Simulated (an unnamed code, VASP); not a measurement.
Na: VASP beside the unnamed code

```xyz
4
Lattice="3.7503 0.0000 0.0000 -1.8751 3.2478 0.0000 0.0000 0.0000 11.8407" Properties=species:S:1:pos:R:3 pbc="T T T"
Na    0.0000    0.0000    0.0000
Na    0.0000    0.0000    5.9204
Na    0.0000    2.1652    2.9602
Na    1.8751    1.0826    8.8805
```

Alike in both runs: functional PBEsol; k mesh 6 × 6 × 2; occupations gaussian, width 0.1 eV; no spin polarisation.

The unnamed code relaxed the structure, and its values are those at the end. VASP's run is a single point on that final structure, the one shown.

```csv
,VASP,unnamed code
version,VASP 6.6.1,unnamed code
potentials or method,"VASP PAW PBE potentials, release 64 (Na_pv)","scalar-relativistic, plane waves, PAW"
plane-wave cutoff (eV),520,420
valence electrons in the cell,28,36
```

```tsv
	VASP	unnamed code	unnamed code less VASP
gap on the k mesh at the Fermi level (eV)	none	none	-
pressure (GPa)	0.0	0.1	0.00
```

VASP's potentials were made for PBE, not for PBEsol. A gap of «none» marks a metal or a gap that the smearing closes. With one functional, cell and mesh, what is left measures potentials, basis and numerics. VASP's potentials hold 28 valence electrons a cell and the unnamed code's 36, so a difference there can come from the potentials and not from the codes.

Cost of the runs:

- unnamed code: 12 s of wall time on 1 thread of an Arm Neoverse V2, started by `dft run input.yaml --threads 1 --pin off --max-ram 2560MiB --backend cpu --events-out ev --progress --plain --runs-dir out`.

Each run was timed once on a host shared with other jobs, which can slow it. The unnamed code's time covers its whole relaxation, of 8 steps. The unnamed code was a development build. These times show the scale of the cost.
